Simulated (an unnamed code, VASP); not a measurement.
# TiAl3: VASP beside the unnamed code

The input POSCAR:

```
TiAl3
1.0
    3.9556712500      0.0000000000      0.0000000000
    0.0000000000      3.9556712500      0.0000000000
    0.0000000000      0.0000000000      7.9113425000
Ti Al
2 6
Direct
   -0.0082252600      0.0249618996     -0.0259348305
    0.0082252600     -0.0249618996      0.5259348305
    0.5177727911      0.4933137627      0.0181925234
    0.4822272089      0.5066862373      0.4818074766
    0.4449632270      0.0052348240      0.2440782864
    0.5550367730     -0.0052348240      0.7559217136
    0.0252177572      0.5092129390      0.2439538692
   -0.0252177572      0.4907870610      0.7560461308
```

INCAR.step1

```
  PREC = Accurate
  ENCUT = 600
  ISMEAR = 0
  SIGMA = 0.15
  LREAL = False
  LASPH = True
  NELM = 80
  GGA = PE
  ALGO = Normal
  EDIFF = 1E-4
  LWAVE = True
  LCHARG = False
  KPAR = 4
```

INCAR.step2

```
  PREC = Accurate
  ENCUT = 600
  EDIFF = 1E-6
  ISMEAR = 0
  SIGMA = 0.15
  LREAL = False
  LASPH = True
  NELM = 80
  ALGO = Normal
  ISIF = 3
  LWAVE = False
  LCHARG = False
  METAGGA = R2SCAN
  LMIXTAU = True
  IBRION = 2
  NSW = 100
  EDIFFG = -0.01
  ISTART = 1
  KPAR = 4
```

File KPOINTS:

```
Automatic mesh
0
Gamma
  8 8 4
```

Input for the unnamed code:

```yaml
crystal:
  lattice:
    - [3.95567125, 0.0, 0.0]
    - [0.0, 3.95567125, 0.0]
    - [0.0, 0.0, 7.9113425]
  atoms:
    - { symbol: Ti, position: [-0.00822526, 0.0249618996, -0.0259348305] }
    - { symbol: Ti, position: [0.00822526, -0.0249618996, 0.5259348305] }
    - { symbol: Al, position: [0.5177727911, 0.4933137627, 0.0181925234] }
    - { symbol: Al, position: [0.4822272089, 0.5066862373, 0.4818074766] }
    - { symbol: Al, position: [0.444963227, 0.005234824, 0.2440782864] }
    - { symbol: Al, position: [0.555036773, -0.005234824, 0.7559217136] }
    - { symbol: Al, position: [0.0252177572, 0.509212939, 0.2439538692] }
    - { symbol: Al, position: [-0.0252177572, 0.490787061, 0.7560461308] }
basis:
  ecutwfc: 500
kpoints:
  mp_grid: { grid: [8, 8, 4] }
hamiltonian:
  xc: r2scan
scf:
  occupations: { method: gaussian, width: 0.15 }
output:
  forces: true
  stress: true
  eigenvalues: true
relax:
  adjacent_minimum: "off"
  f_tol: 0.01
  max_steps: 80
  cell: { stress_tol: 0.1 }
```

Alike in both runs: task relaxation of cell and atoms; functional r2SCAN; k mesh 8 × 8 × 4; occupations gaussian, width 0.15 eV; no spin polarisation.

|  | VASP | unnamed code |
| --- | --- | --- |
| version | VASP 6.6.1 | unnamed code |
| potentials or method | VASP PAW PBE potentials, release 64 (Ti_sv, Al) | scalar-relativistic, plane waves, PAW |
| plane-wave cutoff (eV) | 600 | 500 |
| valence electrons in the cell | 42 | 42 |

|  | VASP | unnamed code | unnamed code less VASP |
| --- | --- | --- | --- |
| gap on the k mesh at the Fermi level, each at its own relaxed structure (eV) | none | none | - |
| relaxed volume (Å³/atom) | 15.47 | 15.48 | +0.004 |
| relaxed length of the cell vector where the two differ most in proportion (Å) | 3.955 | 3.956 | +0.0009 |

VASP's potentials were made for PBE, not for r2SCAN. A gap of «none» marks a metal or a gap that the smearing closes.

Run times:

|  | VASP | unnamed code |
| --- | --- | --- |
| wall time | not given | 264 s |
| run on | 4 cores (one MPI rank each) | 2 threads |
| processor | Intel Xeon 6975P-C (Granite Rapids) | Arm Neoverse V2 |
| launch command | `mpirun -np 4 vasp_std > vasp.out` | `dft run input.yaml --threads 2 --pin off --max-ram 5120MiB --backend cpu --events-out ev --progress --plain --runs-dir out` |

Each time is that of a single run on a shared host, so it is rough. The unnamed code's time covers its whole relaxation, of 5 steps. The unnamed code was a development build.
